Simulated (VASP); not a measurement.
# Si (Fd-3m) in VASP: single point with PBE

Aim: the single point of Si with PBE.

Program: VASP 6.6.1. These are calculated values, not measurements. Logs are shortened: lines on timing, memory, paths and dates and some standing lists are left out, and cuts for length are marked.

### Step 1. The cell of the first run

The structure is cubic, space group Fd-3m (No. 227). Conventional cell: a = 5.470 Å, b = 5.470 Å, c = 5.470 Å, α = 90.00°, β = 90.00°, γ = 90.00°. Within 3.1 Å of Si (site symmetry -43m) lie 4 Si at 2.37 Å.

### Step 2. Single point, PBE

The input, INCAR:

```
PREC     = Accurate       # precision mode
ENCUT    = 500            # plane-wave cutoff, eV
EDIFF    = 1E-6           # SCF threshold, eV
ISMEAR   = -1             # smearing method
SIGMA    = 0.01           # smearing width, eV
LREAL    = Auto         
LASPH    = True           # aspherical terms in the spheres
NELM     = 120            # most SCF steps
ALGO     = Normal         # electronic algorithm
ISIF     = 2              # what is computed and relaxed
LWAVE    = False          # write WAVECAR
LCHARG   = False          # write CHGCAR
GGA      = PE             # functional
NBANDS   = 86             # bands
GGA_COMPAT= False
```

The input, KPOINTS:

```
Automatic mesh
0
Gamma
  1 1 1
```

The input, POSCAR:

```
Si
1.0
   -5.4700139500      5.4700139500      5.4700139500
    5.4700139500     -5.4700139500      5.4700139500
    5.4700139500      5.4700139500     -5.4700139500
Si
32
Direct
    0.0000000000      0.0000000000      0.2500000000
    0.0000000000      0.2500000000      0.0000000000
    0.0000000000      0.5000000000      0.7500000000
    0.0000000000      0.7500000000      0.5000000000
    0.2500000000      0.0000000000      0.0000000000
    0.2500000000      0.2500000000      0.7500000000
    0.2500000000      0.5000000000      0.5000000000
    0.2500000000      0.7500000000      0.2500000000
    0.5000000000      0.0000000000      0.7500000000
    0.5000000000      0.2500000000      0.5000000000
    0.5000000000      0.5000000000      0.2500000000
    0.5000000000      0.7500000000      0.0000000000
    0.7500000000      0.0000000000      0.5000000000
    0.7500000000      0.2500000000      0.2500000000
    0.7500000000      0.5000000000      0.0000000000
    0.7500000000      0.7500000000      0.7500000000
    0.0000000000      0.0000000000      0.5000000000
    0.0000000000      0.2500000000      0.2500000000
    0.0000000000      0.5000000000      0.0000000000
    0.0000000000      0.7500000000      0.7500000000
    0.2500000000      0.0000000000      0.2500000000
    0.2500000000      0.2500000000      0.0000000000
    0.2500000000      0.5000000000      0.7500000000
    0.2500000000      0.7500000000      0.5000000000
    0.5000000000      0.0000000000      0.0000000000
    0.5000000000      0.2500000000      0.7500000000
    0.5000000000      0.5000000000      0.5000000000
    0.5000000000      0.7500000000      0.2500000000
    0.7500000000      0.0000000000      0.7500000000
    0.7500000000      0.2500000000      0.5000000000
    0.7500000000      0.5000000000      0.2500000000
    0.7500000000      0.7500000000      0.0000000000
```

Potentials or basis: VASP PAW PBE potentials, release 64 (Si).

Run with:

```console
> cat potpaw_PBE.64/Si/POTCAR > POTCAR
> mpirun -np 1 vasp_gam > vasp.out
```

OUTCAR:

```text
PREC = Accurate
   ENCUT = 500
   EDIFF = 1E-6
   ISMEAR = -1
   LREAL = Auto
   LASPH = True
   NELM = 120
   ISIF = 2
   GGA = PE

 ion  position               nearest neighbor table
   1  0.000  0.000  0.250-  17 2.37  18 2.37  21 2.37  32 2.37
   2  0.000  0.250  0.000-  18 2.37  19 2.37  22 2.37  29 2.37
   3  0.000  0.500  0.750-  19 2.37  20 2.37  23 2.37  30 2.37
   4  0.000  0.750  0.500-  17 2.37  20 2.37  24 2.37  31 2.37
   5  0.250  0.000  0.000-  20 2.37  21 2.37  22 2.37  25 2.37
   6  0.250  0.250  0.750-  17 2.37  22 2.37  23 2.37  26 2.37
[... 24 lines left out ...]
  31  0.750  0.500  0.250-   4 2.37  11 2.37  14 2.37  15 2.37
  32  0.750  0.750  0.000-   1 2.37  12 2.37  15 2.37  16 2.37

  LATTYP: Found a body centered cubic cell.
 ALAT       =    10.9400279000

  Lattice vectors:

 A1 = (  -5.4700139500,   5.4700139500,   5.4700139500)
 A2 = (   5.4700139500,  -5.4700139500,   5.4700139500)
 A3 = (   5.4700139500,   5.4700139500,  -5.4700139500)

Analysis of symmetry for initial positions (statically):
=====================================================================
 Subroutine PRICEL returns following result:

  LATTYP: Found a face centered cubic cell.
 ALAT       =     5.4700139500

  Lattice vectors:

 A1 = (   2.7350069750,  -2.7350069750,   0.0000000000)
 A2 = (  -0.0000000000,  -2.7350069750,  -2.7350069750)
 A3 = (   2.7350069750,   0.0000000000,  -2.7350069750)

  16 primitive cells build up your supercell.

 Routine SETGRP: Setting up the symmetry group for a
 body centered cubic supercell.

 Subroutine GETGRP returns: Found 48 space group operations
 (whereof 24 operations were pure point group operations)
 out of a pool of 48 trial point group operations.

The static configuration has the point symmetry T_d .
 The point group associated with its full space group is O_h .

Analysis of symmetry for dynamics (positions and initial velocities):
=====================================================================
 Subroutine PRICEL returns following result:

  LATTYP: Found a face centered cubic cell.
 ALAT       =     5.4700139500

  Lattice vectors:

 A1 = (   2.7350069750,  -2.7350069750,   0.0000000000)
 A2 = (  -0.0000000000,  -2.7350069750,  -2.7350069750)
 A3 = (   2.7350069750,   0.0000000000,  -2.7350069750)

  16 primitive cells build up your supercell.

 Routine SETGRP: Setting up the symmetry group for a
 body centered cubic supercell.

 Subroutine GETGRP returns: Found 48 space group operations
 (whereof 24 operations were pure point group operations)
 out of a pool of 48 trial point group operations.

The dynamic configuration has the point symmetry T_d .
 The point group associated with its full space group is O_h .

 Subroutine INISYM returns: Found 48 space group operations
 (whereof 24 operations are pure point group operations),
 and found    16 'primitive' translations

----------------------------------------------------------------------------------------

                                     Primitive cell

  volume of cell :      40.9171

  direct lattice vectors                    reciprocal lattice vectors
     2.735006975 -2.735006975  0.000000000     0.182814890 -0.182814890  0.182814890
    -0.000000000 -2.735006975 -2.735006975    -0.182814890 -0.182814890 -0.182814890
     2.735006975  0.000000000 -2.735006975     0.182814890  0.182814890 -0.182814890

  length of vectors
     3.867883957  3.867883957  3.867883957     0.316644678  0.316644678  0.316644678

  position of ions in fractional coordinates (direct lattice)
     0.750000000  0.750000000  0.750000000
     0.500000000  0.500000000  0.500000000

  ion indices of the primitive-cell ions
   primitive index   ion index
                 1           1
                 2          17

----------------------------------------------------------------------------------------

 KPOINTS: Automatic mesh

Automatic generation of k-mesh.
 Grid dimensions read from file:
 generate k-points for:    1    1    1

 Generating k-lattice:

  Cartesian coordinates                     Fractional coordinates (reciprocal lattice)
     0.000000000  0.091407445  0.091407445     1.000000000  0.000000000  0.000000000
     0.091407445  0.000000000  0.091407445     0.000000000  1.000000000  0.000000000
     0.091407445  0.091407445  0.000000000     0.000000000  0.000000000  1.000000000

  Length of vectors
     0.129269649  0.129269649  0.129269649

  Shift w.r.t. Gamma in fractional coordinates (k-lattice)
     0.000000000  0.000000000  0.000000000

 Subroutine IBZKPT returns following result:
 ===========================================

 Found      1 irreducible k-points:

 Following reciprocal coordinates:
            Coordinates               Weight
  0.000000  0.000000  0.000000      1.000000
   k-points           NKPTS =      1   k-points in BZ     NKDIM =      1   number of bands    NBANDS=     86
   number of dos      NEDOS =    301   number of ions     NIONS =     32
   total plane-waves  NPLWV = 343000
   dimension x,y,z NGX =    70 NGY =   70 NGZ =   70
   dimension x,y,z NGXF=   140 NGYF=  140 NGZF=  140
   ions per type =              32
   NGX,Y,Z   is equivalent  to a cutoff of  12.28, 12.28, 12.28 a.u.
   NGXF,Y,Z  is equivalent  to a cutoff of  24.57, 24.57, 24.57 a.u.
 SYSTEM =  unknown system
   PREC   = accura    normal or accurate (medium, high low for compatibility)
   ISTART =      0    job   : 0-new  1-cont  2-samecut
   ICHARG =      2    charge: 1-file 2-atom 10-const
   ISPIN  =      1    spin polarized calculation?
   LNONCOLLINEAR =      F non collinear calculations
   LSORBIT =      F    spin-orbit coupling
   LASPH  =      T    aspherical Exc in radial PAW
   ENCUT  =  500.0 eV  36.75 Ry    6.06 a.u.  17.27 17.27 17.27*2*pi/ulx,y,z
   NELM   =    120;   NELMIN=  2; NELMDL= -5     # of ELM steps
   EDIFF  = 0.1E-05   stopping-criterion for ELM
   LREAL  =      T    real-space projection
   EDIFFG = 0.1E-04   stopping-criterion for IOM
   NSW    =      0    number of steps for IOM
   IBRION =     -1    ionic relax: 0-MD 1-quasi-New 2-CG
   NFREE  =      0    steps in history (QN), initial steepest desc. (CG)
   ISIF   =      2    stress and relaxation
   ISYM   =      2    0-nonsym 1-usesym 2-fastsym
   POTIM  = 0.5000    time-step for ionic-motion
   TEBEG  =    0.0;   TEEND  =   0.0 temperature during run
   PSTRESS=    0.0 pullay stress
   NELECT =     128.0000    total number of electrons
   NUPDOWN=      -1.0000    fix difference up-down
   EMIN   =  10.00;   EMAX   =-10.00  energy-range for DOS
   EFERMI =   0.00;   METHOD = LEGACY
   ISMEAR =    -1;   SIGMA  =   0.01  broadening in eV -4-tet -1-fermi 0-gaus
   EFERMI_NEDOS =   21; number of points for ismear=-14 and -15
   IALGO  =     38    algorithm
   IMIX   =      4    mixing-type and parameters
     AMIX     =   0.40;   BMIX     =  1.00
     AMIX_MAG =   1.60;   BMIX_MAG =  1.00
  volume/ion in A,a.u.               =      20.46       138.06
  Fermi-wavevector in a.u.,A,eV,Ry     =   0.950174  1.795568 12.283752  0.902830
  Thomas-Fermi vector in A             =   2.078526
   LORBIT       =      0    0 simple, 1 ext, 2 COOP (PROOUT), +10 PAW based schemes
   GGA     = PE    functional components
   LHFCALC =     F    Hartree Fock is set to
   AEXX    =    0.0000 exact exchange contribution
   IVDW    =     0    specifies the selected vdW correction
   LEPSILON=     F    determine dielectric tensor
   LRPA    =     F    only Hartree local field effects (RPA)
 non-spin polarized calculation
  energy-cutoff  :      500.00
  volume of cell :      654.67
 maximum number of plane-waves:      8244
 NGX is ok and might be reduce to    70

 number of electron     128.0000009 magnetization

 Free energy of the ion-electron system (eV)
  ---------------------------------------------------
  ext. energy  EPLUGINS =         0.00000000
  ---------------------------------------------------
  free energy    TOTEN  =      -168.88421900 eV

  energy without entropy =     -168.88421900  energy(sigma->0) =     -168.88421900

 E-fermi :   5.9360     XC(G=0):  -9.2896

 val. band max:        5.6752790826   @ k =   0.0000   0.0000   0.0000
 cond. band min:       6.3967421125   @ k =   0.0000   0.0000   0.0000
 fundamental gap:      0.7214630299
 Fermi energy:         5.9360469281

 k-point     1 :       0.0000    0.0000    0.0000
  band No.  band energies     occupation
      1      -6.1483      2.00000
      2      -4.1422      2.00000
      3      -4.1422      2.00000
      4      -4.1422      2.00000
      5      -4.1421      2.00000
      6      -4.1421      2.00000
[... 68 lines left out ...]
     75       8.0867      0.00000
     76       8.0867      0.00000
 [bands above 76 left out]

------------------------ aborting loop because EDIFF is reached ----------------------------------------

  FORCE on cell =-STRESS in cart. coord.  units (eV):
  Direction    XX          YY          ZZ          XY          YZ          ZX
  --------------------------------------------------------------------------------------
  -------------------------------------------------------------------------------------
  Total        3.9805776      3.9805776      3.9805776     -0.0000000     -0.0000000      0.0000000
  in kB        9.7416245      9.7416245      9.7416245     -0.0000000     -0.0000000      0.0000000
  external PRESSURE =       9.7416245 kB  Pullay stress =       0.0000000 kB

 VOLUME and BASIS-vectors are now :
 -----------------------------------------------------------------------------
  energy-cutoff  :      500.00
  volume of cell :      654.67
      direct lattice vectors                 reciprocal lattice vectors
    -5.470013950  5.470013950  5.470013950     0.000000000  0.091407445  0.091407445
     5.470013950 -5.470013950  5.470013950     0.091407445  0.000000000  0.091407445
     5.470013950  5.470013950 -5.470013950     0.091407445  0.091407445  0.000000000

 POSITION                                       TOTAL-FORCE (eV/Angst)
 -----------------------------------------------------------------------------------
      1.36750      1.36750     -1.36750         0.000000      0.000000      0.000000
      1.36750     -1.36750      1.36750         0.000000      0.000000      0.000000
      6.83752      1.36750     -1.36750         0.000000      0.000000      0.000000
      6.83752     -1.36750      1.36750         0.000000      0.000000      0.000000
     -1.36750      1.36750      1.36750         0.000000     -0.000000     -0.000000
      4.10251      4.10251     -1.36750         0.000000      0.000000     -0.000000
[... 24 lines left out ...]
      0.00000      2.73501      5.47001        -0.000000      0.000000     -0.000000
      0.00000      0.00000      8.20502        -0.000000      0.000000      0.000000
 -----------------------------------------------------------------------------------
    total drift:                               -0.000000      0.000000     -0.000000

  FREE ENERGIE OF THE ION-ELECTRON SYSTEM (eV)
  ---------------------------------------------------
  free  energy   TOTEN  =      -168.8842190045 eV

  energy  without entropy=     -168.8842190045  energy(sigma->0) =     -168.88421900
```

Wall time 2.1 min (1 thread of Intel Xeon (Emerald Rapids), shared host); peak memory 0.65 GiB.

What came out:

```yaml
Free_energy: -168.8842 eV
Pressure: 1.0 GPa
Band_gap_on_the_k_mesh: 0.72 eV
```

Caveat: the k points lie up to 0.81 Å⁻¹ apart, too coarse for converged energies, forces and pressures; an odd mesh through Γ misses points on the zone boundary, where band edges can lie.
